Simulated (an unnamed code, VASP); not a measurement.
One calculation of SnTe, two programs

```
Te Sn
1.0
     0.00000    3.15085    3.15085
     3.15085    0.00000    3.15085
     3.15085    3.15085    0.00000
Te Sn
1 1
Direct
  0.50000 0.50000 0.50000
  0.00000 0.00000 0.00000
```

Alike in both runs: task relaxation of cell and atoms; functional RPBE; dispersion D3(BJ); k mesh 7 × 7 × 7; occupations fermi-dirac, width 0.05 eV; no spin polarisation.

```csv
,VASP,unnamed code
version,VASP 6.6.1,unnamed code
potentials or method,"VASP PAW PBE potentials, release 64 (Te, Sn_d)",unnamed-code PAW
plane-wave cutoff (eV),600,420
valence electrons in the cell,20,30
```

|  | VASP | unnamed code | unnamed code less VASP |
| --- | --- | --- | --- |
| relaxed volume (Å³/atom) | 25.34 | 25.31 | -0.026 |
| relaxed cell length with the largest relative difference (Å) | 4.154 | 4.152 | -0.0014 |

VASP's potentials were made for PBE, not for RPBE. VASP's potentials hold 20 valence electrons a cell and the unnamed code's 30, so a difference there can come from the potentials and not from the codes.

Spin-orbit coupling is off throughout. Noted on VASP's run: the volume moved by over 15 %. Noted on the unnamed code's run: the volume moved by over 15 %; the plane-wave basis is chosen anew once the cell has moved, so the energies of steps on either side of that aren't comparable.

How long it took:

|  | VASP | unnamed code |
| --- | --- | --- |
| wall time | not given | 4.2 s |
| run on | 1 core | 2 threads |
| processor | Intel Xeon Platinum 8375C (Ice Lake) | Arm Neoverse V2 |
| launch command | `mpirun -np 1 vasp_std > vasp.out` | `dft run input.yaml --threads 2 --pin off --max-ram 5120MiB --backend cpu --events-out ev --progress --plain --runs-dir out` |

Each time is that of a single run on a shared host, so it is rough. The unnamed code's time covers its whole relaxation, of 6 steps. The unnamed code was a development build. These times show the scale of the cost.
